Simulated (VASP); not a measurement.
# In3O in VASP: further runs

Runs on In3O. Level: PBE. Tasks: single point.

Everything below comes from runs of VASP 6.6.1. Logs are shortened: lines on timing, memory, paths and dates and some standing lists are left out, and cuts for length are marked.

**1. The cell of the first run**

Symmetry: Cm, No. 8, monoclinic system. Conventional cell: a = 5.809 Å, b = 3.355 Å, c = 9.615 Å, α = 90.00°, β = 102.11°, γ = 90.00°. In (site symmetry m) has 10 In at 3.02 to 3.56 Å within 4.0 Å. Within 3.1 Å of In (site symmetry m) lie 3 O at 2.24 Å and 1 In at 3.02 Å. In (site symmetry m) has 1 O at 2.29 Å within 3.0 Å. Within 3.0 Å of O (site symmetry m) lie 4 In at 2.24 to 2.29 Å.

**2. Single point, PBE**

Contents of INCAR:

```
SYSTEM = In3O
PREC = Accurate
ENCUT = 520
EDIFF = 1E-6
ISMEAR = 0
SIGMA = 0.1
LREAL = .False.
LASPH = .True.
NELM = 100
ALGO = Normal
ISIF = 2
LWAVE = .False.
LCHARG = .False.
GGA = PE
NBANDS = 30
```

Contents of KPOINTS:

```
regular mesh
0
Gamma
  12 12 4
  0 0 0
```

Contents of POSCAR:

```
In3O
1.0
    2.9045758814     -1.6773043849      0.0028408850
    2.9045758814      1.6773043849      0.0028408850
   -2.0259563378      0.0000000000      9.3990908606
In O
3 1
Direct
    0.3724361629      0.3724361629      0.1012132678
    0.2645780881      0.2645780881      0.7796045136
    0.8059477473      0.8059477473      0.4171558463
    0.8897756223      0.8897756223      0.6606505724
```

Potentials or basis: VASP PAW PBE potentials, release 64 (In_d, O).

Launch:

```sh
$ cat potpaw_PBE.64/In_d/POTCAR potpaw_PBE.64/O/POTCAR > POTCAR
$ mpirun -np 1 vasp_std > vasp.out
```

OUTCAR:

```text
SYSTEM = In3O
   PREC = Accurate
   ENCUT = 520
   EDIFF = 1E-6
   ISMEAR = 0
   LREAL = .False.
   LASPH = .True.
   NELM = 100
   ISIF = 2
   GGA = PE

 ion  position               nearest neighbor table
   1  0.372  0.372  0.101-   2 3.02   3 3.52   3 3.56   3 3.56
   2  0.265  0.265  0.780-   4 2.24   4 2.24   4 2.24   1 3.02   3 3.92   3 3.92   3 3.92
   3  0.806  0.806  0.417-   4 2.29   1 3.52   1 3.56   1 3.56   2 3.92   2 3.92   2 3.92
   4  0.890  0.890  0.661-   2 2.24   2 2.24   2 2.24   3 2.29

  LATTYP: Found a base centered monoclinic cell.
 ALAT       =     5.8091545414
 B/A-ratio  =     0.5774693625
 C/A-ratio  =     1.6551388761
 COS(beta)  =    -0.2097526047

  Lattice vectors:

 A1 = (   2.9045758814,  -1.6773043849,   0.0028408850)
 A2 = (   2.9045758814,   1.6773043849,   0.0028408850)
 A3 = (  -2.0259563378,   0.0000000000,   9.3990908606)

Analysis of symmetry for initial positions (statically):
=====================================================================
 Subroutine PRICEL returns:
 Original cell was already a primitive cell.

 Routine SETGRP: Setting up the symmetry group for a
 base centered monoclinic supercell.

 Subroutine GETGRP returns: Found  2 space group operations
 (whereof  2 operations were pure point group operations)
 out of a pool of  4 trial point group operations.

The static configuration has the point symmetry C_1h.

Analysis of symmetry for dynamics (positions and initial velocities):
=====================================================================
 Subroutine PRICEL returns:
 Original cell was already a primitive cell.

 Routine SETGRP: Setting up the symmetry group for a
 base centered monoclinic supercell.

 Subroutine GETGRP returns: Found  2 space group operations
 (whereof  2 operations were pure point group operations)
 out of a pool of  4 trial point group operations.

The dynamic configuration has the point symmetry C_1h.

 Subroutine INISYM returns: Found  2 space group operations
 (whereof  2 operations are pure point group operations),
 and found     1 'primitive' translations

----------------------------------------------------------------------------------------

                                     Primitive cell

  volume of cell :      91.6014

  direct lattice vectors                    reciprocal lattice vectors
     2.904575881 -1.677304385  0.002840885     0.172105888 -0.298097355  0.037097100
     2.904575881  1.677304385  0.002840885     0.172105888  0.298097355  0.037097100
    -2.025956338  0.000000000  9.399090861    -0.000104038  0.000000000  0.106370843

  length of vectors
     3.354089910  3.354089910  9.614957519     0.346206101  0.346206101  0.106370894

  position of ions in fractional coordinates (direct lattice)
     0.372436163  0.372436163  0.101213268
     0.264578088  0.264578088  0.779604514
     0.805947747  0.805947747  0.417155846
     0.889775622  0.889775622  0.660650572

  ion indices of the primitive-cell ions
   primitive index   ion index
                 1           1
                 2           2
                 3           3
                 4           4

----------------------------------------------------------------------------------------

 KPOINTS: regular mesh

Automatic generation of k-mesh.
 Grid dimensions read from file:
 generate k-points for:   12   12    4

 Generating k-lattice:

  Cartesian coordinates                     Fractional coordinates (reciprocal lattice)
     0.014342157 -0.024841446  0.003091425     0.083333333  0.000000000  0.000000000
     0.014342157  0.024841446  0.003091425     0.000000000  0.083333333  0.000000000
    -0.000026010  0.000000000  0.026592711     0.000000000  0.000000000  0.250000000

  Length of vectors
     0.028850508  0.028850508  0.026592724

  Shift w.r.t. Gamma in fractional coordinates (k-lattice)
     0.000000000  0.000000000  0.000000000

 Subroutine IBZKPT returns following result:
 ===========================================

 Found    164 irreducible k-points:

 Following reciprocal coordinates:
            Coordinates               Weight
  0.000000  0.000000  0.000000      1.000000
  0.083333 -0.000000  0.000000      4.000000
  0.166667  0.000000  0.000000      4.000000
  0.250000 -0.000000  0.000000      4.000000
  0.333333  0.000000 -0.000000      4.000000
  0.416667 -0.000000  0.000000      4.000000
[... 16 lines left out ...]
  0.500000  0.166667 -0.000000      4.000000
 -0.416667  0.166667 -0.000000      4.000000
 [... further k-points ...]
   k-points           NKPTS =    164   k-points in BZ     NKDIM =    164   number of bands    NBANDS=     30
   number of dos      NEDOS =    301   number of ions     NIONS =      4
   total plane-waves  NPLWV =  56448
   dimension x,y,z NGX =    28 NGY =   28 NGZ =   72
   dimension x,y,z NGXF=    56 NGYF=   56 NGZF=  144
   ions per type =               3   1
   NGX,Y,Z   is equivalent  to a cutoff of  13.88, 13.88, 12.45 a.u.
   NGXF,Y,Z  is equivalent  to a cutoff of  27.76, 27.76, 24.90 a.u.
 SYSTEM =  In3O
   PREC   = accura    normal or accurate (medium, high low for compatibility)
   ISTART =      0    job   : 0-new  1-cont  2-samecut
   ICHARG =      2    charge: 1-file 2-atom 10-const
   ISPIN  =      1    spin polarized calculation?
   LNONCOLLINEAR =      F non collinear calculations
   LSORBIT =      F    spin-orbit coupling
   LASPH  =      T    aspherical Exc in radial PAW
   ENCUT  =  520.0 eV  38.22 Ry    6.18 a.u.   6.24  6.24 17.88*2*pi/ulx,y,z
   NELM   =    100;   NELMIN=  2; NELMDL= -5     # of ELM steps
   EDIFF  = 0.1E-05   stopping-criterion for ELM
   LREAL  =      F    real-space projection
   EDIFFG = 0.1E-04   stopping-criterion for IOM
   NSW    =      0    number of steps for IOM
   IBRION =     -1    ionic relax: 0-MD 1-quasi-New 2-CG
   NFREE  =      0    steps in history (QN), initial steepest desc. (CG)
   ISIF   =      2    stress and relaxation
   ISYM   =      2    0-nonsym 1-usesym 2-fastsym
   POTIM  = 0.5000    time-step for ionic-motion
   TEBEG  =    0.0;   TEEND  =   0.0 temperature during run
   PSTRESS=    0.0 pullay stress
   NELECT =      45.0000    total number of electrons
   NUPDOWN=      -1.0000    fix difference up-down
   EMIN   =  10.00;   EMAX   =-10.00  energy-range for DOS
   EFERMI =   0.00;   METHOD = LEGACY
   ISMEAR =     0;   SIGMA  =   0.10  broadening in eV -4-tet -1-fermi 0-gaus
   EFERMI_NEDOS =   21; number of points for ismear=-14 and -15
   IALGO  =     38    algorithm
   IMIX   =      4    mixing-type and parameters
     AMIX     =   0.40;   BMIX     =  1.00
     AMIX_MAG =   1.60;   BMIX_MAG =  1.00
  volume/ion in A,a.u.               =      22.90       154.54
  Fermi-wavevector in a.u.,A,eV,Ry     =   1.291750  2.441053 22.702913  1.668617
  Thomas-Fermi vector in A             =   2.423500
   LORBIT       =      0    0 simple, 1 ext, 2 COOP (PROOUT), +10 PAW based schemes
   GGA     = PE    functional components
   LHFCALC =     F    Hartree Fock is set to
   AEXX    =    0.0000 exact exchange contribution
   IVDW    =     0    specifies the selected vdW correction
   LEPSILON=     F    determine dielectric tensor
   LRPA    =     F    only Hartree local field effects (RPA)
 non-spin polarized calculation
 Gauss-broadening in eV      SIGMA  =   0.10
  energy-cutoff  :      520.00
  volume of cell :       91.60
 maximum number of plane-waves:      2488
 NGX is ok and might be reduce to    28

 number of electron      44.9999997 magnetization

 Free energy of the ion-electron system (eV)
  ---------------------------------------------------
  ext. energy  EPLUGINS =         0.00000000
  ---------------------------------------------------
  free energy    TOTEN  =       -14.90012810 eV

  energy without entropy =      -14.89606796  energy(sigma->0) =      -14.89809803

 E-fermi :   6.4423     XC(G=0):  -9.9409

 val. band max:        6.4094788122   @ k =  -0.4167   0.3333   0.5000
 cond. band min:       6.4779800785   @ k =  -0.2500   0.5000   0.2500
 fundamental gap:      0.0685012663
 Fermi energy:         6.4423455557

 k-point     1 :       0.0000    0.0000    0.0000
  band No.  band energies     occupation
      1     -12.6202      2.00000
      2      -8.2754      2.00000
      3      -8.1594      2.00000
      4      -8.1589      2.00000
      5      -8.0695      2.00000
      6      -8.0503      2.00000
[... 22 lines left out ...]
     29      16.0762      0.00000
     30      16.9748      0.00000

 k-point     2 :       0.0833   -0.0000    0.0000
  band No.  band energies     occupation
      1     -12.6071      2.00000
      2      -8.2642      2.00000
      3      -8.1565      2.00000
      4      -8.1394      2.00000
      5      -8.0631      2.00000
      6      -8.0481      2.00000
[... 22 lines left out ...]
     29      15.6734      0.00000
     30      16.0609      0.00000

 k-point     3 :       0.1667    0.0000    0.0000
  band No.  band energies     occupation
      1     -12.5723      2.00000
      2      -8.2390      2.00000
      3      -8.1453      2.00000
      4      -8.0878      2.00000
      5      -8.0800      2.00000
      6      -8.0597      2.00000
[... 22 lines left out ...]
     29      14.5185      0.00000
     30      15.0016      0.00000

 k-point     4 :       0.2500   -0.0000    0.0000
  band No.  band energies     occupation
      1     -12.5274      2.00000
      2      -8.2223      2.00000
      3      -8.1293      2.00000
      4      -8.1069      2.00000
      5      -8.0733      2.00000
      6      -8.0341      2.00000
[... 616 lines left out ...]
     29      11.8580      0.00000
     30      12.9032      0.00000

 k-point    23 :       0.5000    0.1667   -0.0000
  band No.  band energies     occupation
      1     -12.4461      2.00000
      2      -8.1726      2.00000
      3      -8.1166      2.00000
      4      -8.0848      2.00000
      5      -8.0655      2.00000
      6      -8.0455      2.00000
[... 22 lines left out ...]
     29      12.1456      0.00000
     30      12.8722      0.00000

 k-point    24 :      -0.4167    0.1667   -0.0000
  band No.  band energies     occupation
      1     -12.4374      2.00000
      2      -8.1747      2.00000
      3      -8.1218      2.00000
      4      -8.0877      2.00000
      5      -8.0688      2.00000
      6      -8.0439      2.00000
[... 22 lines left out ...]
     29      11.8839      0.00000
     30      12.8975      0.00000

 [... further k-points ...]

------------------------ aborting loop because EDIFF is reached ----------------------------------------

  FORCE on cell =-STRESS in cart. coord.  units (eV):
  Direction    XX          YY          ZZ          XY          YZ          ZX
  --------------------------------------------------------------------------------------
  -------------------------------------------------------------------------------------
  Total        0.0165253      0.0112125      0.0280103      0.0000000      0.0000000      0.0126512
  in kB        0.2890395      0.1961150      0.4899220      0.0000000      0.0000000      0.2212783
  external PRESSURE =       0.3250255 kB  Pullay stress =       0.0000000 kB

 VOLUME and BASIS-vectors are now :
 -----------------------------------------------------------------------------
  energy-cutoff  :      520.00
  volume of cell :       91.60
      direct lattice vectors                 reciprocal lattice vectors
     2.904575881 -1.677304385  0.002840885     0.172105888 -0.298097355  0.037097100
     2.904575881  1.677304385  0.002840885     0.172105888  0.298097355  0.037097100
    -2.025956338  0.000000000  9.399090861    -0.000104038  0.000000000  0.106370843

 POSITION                                       TOTAL-FORCE (eV/Angst)
 -----------------------------------------------------------------------------------
      1.95848      0.00000      0.95343        -0.000645      0.000000      0.001445
     -0.04247      0.00000      7.32908        -0.001805      0.000000      0.034090
      3.83673      0.00000      3.92546         0.001925      0.000000     -0.010265
      3.83039      0.00000      6.21457         0.000525      0.000000     -0.025271
 -----------------------------------------------------------------------------------
    total drift:                               -0.000156      0.000000      0.001026

  FREE ENERGIE OF THE ION-ELECTRON SYSTEM (eV)
  ---------------------------------------------------
  free  energy   TOTEN  =       -14.9001280992 eV

  energy  without entropy=      -14.8960679610  energy(sigma->0) =      -14.89809803
```

Wall time 13 min (1 thread of Intel Xeon 8259CL, shared host); peak memory 0.45 GiB.

What came out:

```yaml
Free_energy: -14.9001 eV
Pressure: 0.0 GPa
Largest_force: 0.034 eV/Å
Band_gap_on_the_k_mesh: zero (an odd number of electrons rules out a gap without spin polarisation)
```

Forces on the atoms (eV/Å):
```
In  -0.001  0.000  0.001
In  -0.002  0.000  0.034
In   0.002  0.000 -0.010
O    0.001  0.000 -0.025
```

Caveat: spin-orbit coupling is left out, which moves the levels of the heavy elements.

**3. Single point, PBE**

Changes to INCAR since step 2:

```diff
@@ -5,3 +5,3 @@
 ISMEAR = 0
-SIGMA = 0.1
+SIGMA = 0.2
 LREAL = .False.
@@ -14,2 +14,2 @@
 GGA = PE
-NBANDS = 30
+NBANDS = 55
```

Contents of KPOINTS:

```
regular mesh
0
Gamma
  6 6 2
  0 0 0
```

Contents of POSCAR:

```
In3O
1.0
    3.3449204928      0.0071343059      0.2978217852
   -1.6654319395      2.9022836304     -0.2826851115
    1.6267261153     -0.8735876509     18.9481555331
In O
6 2
Direct
    0.3755424472      0.6318081858      0.4463503019
    0.3738841527      0.6312061633      0.9463190032
    0.2625554120      0.7398599038      0.1105701133
    0.2651240826      0.7413535661      0.6105592711
    0.8048302580      0.1834885967      0.2924617307
    0.8070199660      0.1849781008      0.7924602261
    0.8876007197      1.1095846561      0.1713317527
   -0.1098903715      0.1110541607      0.6713234011
```

Potentials or basis: VASP PAW PBE potentials, release 64 (In_d, O).

Launch:

```sh
$ cat potpaw_PBE.64/In_d/POTCAR potpaw_PBE.64/O/POTCAR > POTCAR
$ mpirun -np 1 vasp_std > vasp.out
```

OUTCAR:

```text
SYSTEM = In3O
   PREC = Accurate
   ENCUT = 520
   EDIFF = 1E-6
   ISMEAR = 0
   LREAL = .False.
   LASPH = .True.
   NELM = 100
   ISIF = 2
   GGA = PE

 ion  position               nearest neighbor table
   1  0.376  0.632  0.446-   4 3.07   5 3.43   5 3.48   5 3.49
   2  0.374  0.631  0.946-   3 3.07   6 3.43   6 3.47   6 3.49
   3  0.263  0.740  0.111-   7 2.25   7 2.25   7 2.25   2 3.07   5 3.91   5 3.91   5 3.91
   4  0.265  0.741  0.611-   8 2.25   8 2.25   8 2.25   1 3.07   6 3.91   6 3.91   6 3.91
   5  0.805  0.183  0.292-   7 2.26   1 3.43   1 3.48   1 3.49   3 3.91   3 3.91   3 3.91
   6  0.807  0.185  0.792-   8 2.26   2 3.43   2 3.47   2 3.49   4 3.91   4 3.91   4 3.91
   7  0.888  0.110  0.171-   3 2.25   3 2.25   3 2.25   5 2.26
   8  0.890  0.111  0.671-   4 2.25   4 2.25   4 2.25   6 2.26

  LATTYP: Found a triclinic cell.
 ALAT       =     3.3580983739
 B/A-ratio  =     1.0003900585
 C/A-ratio  =     5.5941769835
 COS(alpha) =     0.0075556580
 COS(beta)  =     0.1000258158
 COS(gamma) =     0.5001765415

  Lattice vectors:

[... 195 lines left out ...]
 fundamental gap:      0.2917216383
 Fermi energy:         6.4524816027

 k-point     1 :       0.0000    0.0000    0.0000
  band No.  band energies     occupation
      1     -12.5288      2.00000
      2     -12.5281      2.00000
      3      -8.1918      2.00000
      4      -8.1906      2.00000
      5      -8.0569      2.00000
      6      -8.0560      2.00000
[... 1381 lines left out ...]
     54      11.5161      0.00000
     55      11.7804      0.00000

 [... further k-points ...]

------------------------ aborting loop because EDIFF is reached ----------------------------------------

  FORCE on cell =-STRESS in cart. coord.  units (eV):
  Direction    XX          YY          ZZ          XY          YZ          ZX
  --------------------------------------------------------------------------------------
  -------------------------------------------------------------------------------------
  Total        0.0324675      0.0330712      0.1134590     -0.0043790     -0.0304043      0.0240655
  in kB        0.2852369      0.2905411      0.9967727     -0.0384707     -0.2671111      0.2114232
  external PRESSURE =       0.5241836 kB  Pullay stress =       0.0000000 kB

 VOLUME and BASIS-vectors are now :
 -----------------------------------------------------------------------------
  energy-cutoff  :      520.00
  volume of cell :      182.37
      direct lattice vectors                 reciprocal lattice vectors
     3.344920493  0.007134306  0.297821785     0.300191767  0.170516054 -0.017910401
    -1.665431939  2.902283630 -0.282685111    -0.002167875  0.344879095  0.016086455
     1.626726115 -0.873587651 18.948155533    -0.004750672  0.002465084  0.053297088

 POSITION                                       TOTAL-FORCE (eV/Angst)
 -----------------------------------------------------------------------------------
      0.93002      1.44644      8.39076        -0.000337     -0.000172     -0.003865
      1.73878      1.00791     17.86392        -0.000426     -0.000164     -0.001801
     -0.17409      2.05256      1.96415         0.003497     -0.002449     -0.038372
      0.64536      1.62013     11.43836         0.003018     -0.002557     -0.036636
      2.86226      0.28279      5.72944        -0.001100      0.001730      0.020480
      3.68046     -0.14967     15.20372        -0.000851      0.001424      0.019161
      3.06516      0.17470      3.47979        -0.001816      0.001134      0.020410
      3.88445     -0.25780     12.95404        -0.001986      0.001054      0.020623
 -----------------------------------------------------------------------------------
    total drift:                                0.000192      0.000637     -0.001712

  FREE ENERGIE OF THE ION-ELECTRON SYSTEM (eV)
  ---------------------------------------------------
  free  energy   TOTEN  =       -29.8750275034 eV

  energy  without entropy=      -29.8591450827  energy(sigma->0) =      -29.86708629
```

stdout:

```text
POSCAR found type information on POSCAR InO
 POSCAR found :  2 types and       8 ions
 scaLAPACK will be used
 LDA part: xc-table for (Slater+PW92), standard interpolation
 POSCAR, INCAR and KPOINTS ok, starting setup
 FFT: planning ... GRIDC
 FFT: planning ... GRID_SOFT
 FFT: planning ... GRID
 WAVECAR not read
 entering main loop
```

Wall time 16 min (1 thread of Intel Xeon 8259CL, shared host); peak memory 0.47 GiB.

What came out:

```
Free energy            : -29.8750 eV
Pressure               : 0.1 GPa
Largest force          : 0.039 eV/Å
Band gap on the k mesh : zero (bands 45 and 46 overlap by 2.71 eV)
```

Forces in eV/Å, atoms in the order of the input:
```
In   0.000  0.000 -0.004
In   0.000  0.000 -0.002
In   0.003 -0.002 -0.038
In   0.003 -0.003 -0.037
In  -0.001  0.002  0.020
In  -0.001  0.001  0.019
O   -0.002  0.001  0.020
O   -0.002  0.001  0.021
```

Caveat: the k points lie up to 0.36 Å⁻¹ apart, too coarse for converged energies and pressures of a metal; spin-orbit coupling is left out, which moves the levels of the heavy elements.

The gap in the log of VASP goes by the Fermi energy; the results here count the filled bands.